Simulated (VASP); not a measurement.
# ZnCu (Pm-3m) in VASP: single point with PBE

Aim: the single point of ZnCu with PBE.

Everything below comes from runs of VASP 6.6.1. Logs are shortened: lines on timing, memory, paths and dates and some standing lists are left out, and cuts for length are marked.

**1. The cell of the first run**

It takes space group Pm-3m (No. 221, cubic). Conventional cell: a = 3.003 Å, b = 3.003 Å, c = 3.003 Å, α = 90.00°, β = 90.00°, γ = 90.00°. Zn (site symmetry m-3m) has 8 Cu at 2.60 Å and 6 Zn at 3.00 Å within 3.4 Å. Cu (site symmetry m-3m) has 8 Zn at 2.60 Å and 6 Cu at 3.00 Å within 3.4 Å.

**2. Single point, PBE (13.54 Å³/atom)**

Input file INCAR:

```
ALGO = Normal ; EDIFF = 1E-6
ENCUT = 520 ; GGA = PE
ISIF = 2 ; ISMEAR = -1
LASPH = T ; LCHARG = T
LELF = T ; LREAL = F
LVHAR = T ; LWAVE = F
NBANDS = 18 ; NELM = 60
PREC = Accurate ; SIGMA = 0.08
```

Input file KPOINTS:

```
k-points
0
Gamma
  14 14 14
```

Input file POSCAR:

```
ZnCu
1.0
    3.0027597620      0.0000000000      0.0000000000
    0.0000000000      3.0027597620      0.0000000000
    0.0000000000      0.0000000000      3.0027597620
Zn Cu
1 1
Direct
    0.5000000000      0.5000000000      0.5000000000
    0.0000000000      0.0000000000      0.0000000000
```

Potentials or basis: VASP PAW PBE potentials, release 64 (Zn, Cu).

Started as:

```bash
> cat potpaw_PBE.64/Zn/POTCAR potpaw_PBE.64/Cu/POTCAR > POTCAR
> mpirun -np 1 vasp_std > vasp.out
```

OUTCAR:

```text
EDIFF = 1E-6
   ENCUT = 520
   GGA = PE
   ISIF = 2
   ISMEAR = -1
   LASPH = T
   LREAL = F
   NELM = 60
   PREC = Accurate

 ion  position               nearest neighbor table
   1  0.500  0.500  0.500-   2 2.60   2 2.60   2 2.60   2 2.60   2 2.60   2 2.60   2 2.60   2 2.60

   2  0.000  0.000  0.000-   1 2.60   1 2.60   1 2.60   1 2.60   1 2.60   1 2.60   1 2.60   1 2.60

  LATTYP: Found a simple cubic cell.
 ALAT       =     3.0027597620

  Lattice vectors:

 A1 = (   3.0027597620,   0.0000000000,   0.0000000000)
 A2 = (   0.0000000000,   3.0027597620,   0.0000000000)
 A3 = (   0.0000000000,   0.0000000000,   3.0027597620)

Analysis of symmetry for initial positions (statically):
=====================================================================
 Subroutine PRICEL returns:
 Original cell was already a primitive cell.

 Routine SETGRP: Setting up the symmetry group for a
 simple cubic supercell.

 Subroutine GETGRP returns: Found 48 space group operations
 (whereof 48 operations were pure point group operations)
 out of a pool of 48 trial point group operations.

The static configuration has the point symmetry O_h .

Analysis of symmetry for dynamics (positions and initial velocities):
=====================================================================
 Subroutine PRICEL returns:
 Original cell was already a primitive cell.

 Routine SETGRP: Setting up the symmetry group for a
 simple cubic supercell.

 Subroutine GETGRP returns: Found 48 space group operations
 (whereof 48 operations were pure point group operations)
 out of a pool of 48 trial point group operations.

The dynamic configuration has the point symmetry O_h .

 Subroutine INISYM returns: Found 48 space group operations
 (whereof 48 operations are pure point group operations),
 and found     1 'primitive' translations

----------------------------------------------------------------------------------------

                                     Primitive cell

  volume of cell :      27.0746

  direct lattice vectors                    reciprocal lattice vectors
     3.002759762  0.000000000  0.000000000     0.333026975  0.000000000  0.000000000
     0.000000000  3.002759762  0.000000000     0.000000000  0.333026975  0.000000000
     0.000000000  0.000000000  3.002759762     0.000000000  0.000000000  0.333026975

  length of vectors
     3.002759762  3.002759762  3.002759762     0.333026975  0.333026975  0.333026975

  position of ions in fractional coordinates (direct lattice)
     0.500000000  0.500000000  0.500000000
     0.000000000  0.000000000  0.000000000

  ion indices of the primitive-cell ions
   primitive index   ion index
                 1           1
                 2           2

----------------------------------------------------------------------------------------

 KPOINTS: k-points

Automatic generation of k-mesh.
 Grid dimensions read from file:
 generate k-points for:   14   14   14

 Generating k-lattice:

  Cartesian coordinates                     Fractional coordinates (reciprocal lattice)
     0.023787641  0.000000000  0.000000000     0.071428571  0.000000000  0.000000000
     0.000000000  0.023787641  0.000000000     0.000000000  0.071428571  0.000000000
     0.000000000  0.000000000  0.023787641     0.000000000  0.000000000  0.071428571

  Length of vectors
     0.023787641  0.023787641  0.023787641

  Shift w.r.t. Gamma in fractional coordinates (k-lattice)
     0.000000000  0.000000000  0.000000000

 Subroutine IBZKPT returns following result:
 ===========================================

 Found    120 irreducible k-points:

 Following reciprocal coordinates:
            Coordinates               Weight
  0.000000  0.000000  0.000000      1.000000
  0.071429  0.000000  0.000000      6.000000
  0.142857  0.000000  0.000000      6.000000
  0.214286  0.000000  0.000000      6.000000
  0.285714  0.000000  0.000000      6.000000
  0.357143  0.000000  0.000000      6.000000
[... 16 lines left out ...]
  0.285714  0.214286  0.000000     24.000000
  0.357143  0.214286  0.000000     24.000000
 [... further k-points ...]
   k-points           NKPTS =    120   k-points in BZ     NKDIM =    120   number of bands    NBANDS=     18
   number of dos      NEDOS =    301   number of ions     NIONS =      2
   total plane-waves  NPLWV =  13824
   dimension x,y,z NGX =    24 NGY =   24 NGZ =   24
   dimension x,y,z NGXF=    48 NGYF=   48 NGZF=   48
   ions per type =               1   1
   NGX,Y,Z   is equivalent  to a cutoff of  13.29, 13.29, 13.29 a.u.
   NGXF,Y,Z  is equivalent  to a cutoff of  26.57, 26.57, 26.57 a.u.
 SYSTEM =  unknown system
   PREC   = accura    normal or accurate (medium, high low for compatibility)
   ISTART =      0    job   : 0-new  1-cont  2-samecut
   ICHARG =      2    charge: 1-file 2-atom 10-const
   ISPIN  =      1    spin polarized calculation?
   LNONCOLLINEAR =      F non collinear calculations
   LSORBIT =      F    spin-orbit coupling
   LASPH  =      T    aspherical Exc in radial PAW
   ENCUT  =  520.0 eV  38.22 Ry    6.18 a.u.   5.58  5.58  5.58*2*pi/ulx,y,z
   NELM   =     60;   NELMIN=  2; NELMDL= -5     # of ELM steps
   EDIFF  = 0.1E-05   stopping-criterion for ELM
   LREAL  =      F    real-space projection
   EDIFFG = 0.1E-04   stopping-criterion for IOM
   NSW    =      0    number of steps for IOM
   IBRION =     -1    ionic relax: 0-MD 1-quasi-New 2-CG
   NFREE  =      0    steps in history (QN), initial steepest desc. (CG)
   ISIF   =      2    stress and relaxation
   ISYM   =      2    0-nonsym 1-usesym 2-fastsym
   POTIM  = 0.5000    time-step for ionic-motion
   TEBEG  =    0.0;   TEEND  =   0.0 temperature during run
   PSTRESS=    0.0 pullay stress
   NELECT =      23.0000    total number of electrons
   NUPDOWN=      -1.0000    fix difference up-down
   EMIN   =  10.00;   EMAX   =-10.00  energy-range for DOS
   EFERMI =   0.00;   METHOD = LEGACY
   ISMEAR =    -1;   SIGMA  =   0.08  broadening in eV -4-tet -1-fermi 0-gaus
   EFERMI_NEDOS =   21; number of points for ismear=-14 and -15
   IALGO  =     38    algorithm
   IMIX   =      4    mixing-type and parameters
     AMIX     =   0.40;   BMIX     =  1.00
     AMIX_MAG =   1.60;   BMIX_MAG =  1.00
  volume/ion in A,a.u.               =      13.54        91.35
  Fermi-wavevector in a.u.,A,eV,Ry     =   1.550471  2.929964 32.707847  2.403959
  Thomas-Fermi vector in A             =   2.655129
   LORBIT       =      0    0 simple, 1 ext, 2 COOP (PROOUT), +10 PAW based schemes
   GGA     = PE    functional components
   LHFCALC =     F    Hartree Fock is set to
   AEXX    =    0.0000 exact exchange contribution
   IVDW    =     0    specifies the selected vdW correction
   LEPSILON=     F    determine dielectric tensor
   LRPA    =     F    only Hartree local field effects (RPA)
 non-spin polarized calculation
  energy-cutoff  :      520.00
  volume of cell :       27.07
 maximum number of plane-waves:       742
 NGX is ok and might be reduce to    24

 number of electron      23.0000042 magnetization

 Free energy of the ion-electron system (eV)
  ---------------------------------------------------
  ext. energy  EPLUGINS =         0.00000000
  ---------------------------------------------------
  free energy    TOTEN  =        -5.01013174 eV

  energy without entropy =       -5.00071635  energy(sigma->0) =       -5.00542404

 E-fermi :   5.0107     XC(G=0): -12.0795

 val. band max:        4.9608414108   @ k =   0.5000   0.5000   0.2143
 cond. band min:       5.0219869437   @ k =   0.4286   0.3571   0.2143
 fundamental gap:      0.0611455329
 Fermi energy:         5.0106508604

 k-point     1 :       0.0000    0.0000    0.0000
  band No.  band energies     occupation
      1      -4.8951      2.00000
      2      -2.6667      2.00000
      3      -2.6667      2.00000
      4      -2.0616      2.00000
      5      -2.0616      2.00000
      6      -2.0616      2.00000
[... 10 lines left out ...]
     17      16.3727      0.00000
     18      27.8642      0.00000

 k-point     2 :       0.0714    0.0000    0.0000
  band No.  band energies     occupation
      1      -4.8064      2.00000
      2      -2.6578      2.00000
      3      -2.6488      2.00000
      4      -2.0691      2.00000
      5      -2.0691      2.00000
      6      -2.0582      2.00000
[... 10 lines left out ...]
     17      17.1554      0.00000
     18      26.8267      0.00000

 k-point     3 :       0.1429    0.0000    0.0000
  band No.  band energies     occupation
      1      -4.5433      2.00000
      2      -2.6328      2.00000
      3      -2.5962      2.00000
      4      -2.0900      2.00000
      5      -2.0900      2.00000
      6      -2.0487      2.00000
[... 10 lines left out ...]
     17      19.2829      0.00000
     18      25.0257      0.00000

 k-point     4 :       0.2143    0.0000    0.0000
  band No.  band energies     occupation
      1      -4.1173      2.00000
      2      -2.5963      2.00000
      3      -2.5095      2.00000
      4      -2.1200      2.00000
      5      -2.1200      2.00000
      6      -2.0350      2.00000
[... 375 lines left out ...]
      4      -2.1458      2.00000
      5      -2.1195      2.00000
      6      -2.0868      2.00000
[... 10 lines left out ...]
     17      22.0424      0.00000
     18      22.8023      0.00000

 k-point    23 :       0.2857    0.2143    0.0000
  band No.  band energies     occupation
      1      -3.0171      2.00000
      2      -2.4979      2.00000
      3      -2.3163      2.00000
      4      -2.1758      2.00000
      5      -2.1008      2.00000
      6      -1.9690      2.00000
[... 10 lines left out ...]
     17      21.6861      0.00000
     18      22.2604      0.00000

 k-point    24 :       0.3571    0.2143    0.0000
  band No.  band energies     occupation
      1      -2.7400      2.00000
      2      -2.4967      2.00000
      3      -2.2770      2.00000
      4      -2.2080      2.00000
      5      -2.1078      2.00000
      6      -1.4878      2.00000
[... 10 lines left out ...]
     17      20.1596      0.00000
     18      21.1721      0.00000

 [... further k-points ...]

------------------------ aborting loop because EDIFF is reached ----------------------------------------

  FORCE on cell =-STRESS in cart. coord.  units (eV):
  Direction    XX          YY          ZZ          XY          YZ          ZX
  --------------------------------------------------------------------------------------
  -------------------------------------------------------------------------------------
  Total       -0.6161162     -0.6161162     -0.6161162     -0.0000000      0.0000000     -0.0000000
  in kB      -36.4595594    -36.4595594    -36.4595594     -0.0000000      0.0000000     -0.0000000
  external PRESSURE =     -36.4595594 kB  Pullay stress =       0.0000000 kB

 VOLUME and BASIS-vectors are now :
 -----------------------------------------------------------------------------
  energy-cutoff  :      520.00
  volume of cell :       27.07
      direct lattice vectors                 reciprocal lattice vectors
     3.002759762  0.000000000  0.000000000     0.333026975  0.000000000  0.000000000
     0.000000000  3.002759762  0.000000000     0.000000000  0.333026975  0.000000000
     0.000000000  0.000000000  3.002759762     0.000000000  0.000000000  0.333026975

 POSITION                                       TOTAL-FORCE (eV/Angst)
 -----------------------------------------------------------------------------------
      1.50138      1.50138      1.50138         0.000000      0.000000      0.000000
      0.00000      0.00000      0.00000         0.000000      0.000000      0.000000
 -----------------------------------------------------------------------------------
    total drift:                                0.000000      0.000000     -0.000000

  FREE ENERGIE OF THE ION-ELECTRON SYSTEM (eV)
  ---------------------------------------------------
  free  energy   TOTEN  =        -5.0101317422 eV

  energy  without entropy=       -5.0007163455  energy(sigma->0) =       -5.00542404
```

Wall time 34 s (1 thread of AMD EPYC 7R13 (Zen 3), shared host); peak memory 0.15 GiB.

What came out:

| Property | Result |
| --- | --- |
| Free energy | -5.0101 eV |
| Pressure | -3.6 GPa |
| Band gap on the k mesh | zero (an odd number of electrons rules out a gap without spin polarisation) |

Levels at points of the mesh, in eV from the Fermi level:
```csv
k point,band 8,band 9,band 10,band 11,band 12,band 13,band 14,band 15,band 16,band 17
"(0.00, 0.00, 0.00)",-3.43,-2.65,-2.65,-2.65,6.02,6.02,6.02,10.89,10.89,11.36
"(0.50, 0.00, 0.00)",-3.51,-3.14,-3.14,-2.71,-1.97,11.20,11.20,11.85,11.85,13.07
"(0.50, 0.50, 0.00)",-2.79,-2.79,-2.42,-1.72,-1.72,1.50,1.88,13.31,15.04,15.04
"(0.50, 0.50, 0.50)",-4.06,-2.41,-2.41,3.43,4.20,4.20,4.20,4.32,4.32,4.32
```

Caveat: the cell stands under tension.

The gap in the log of VASP goes by the Fermi energy; the results here count the filled bands.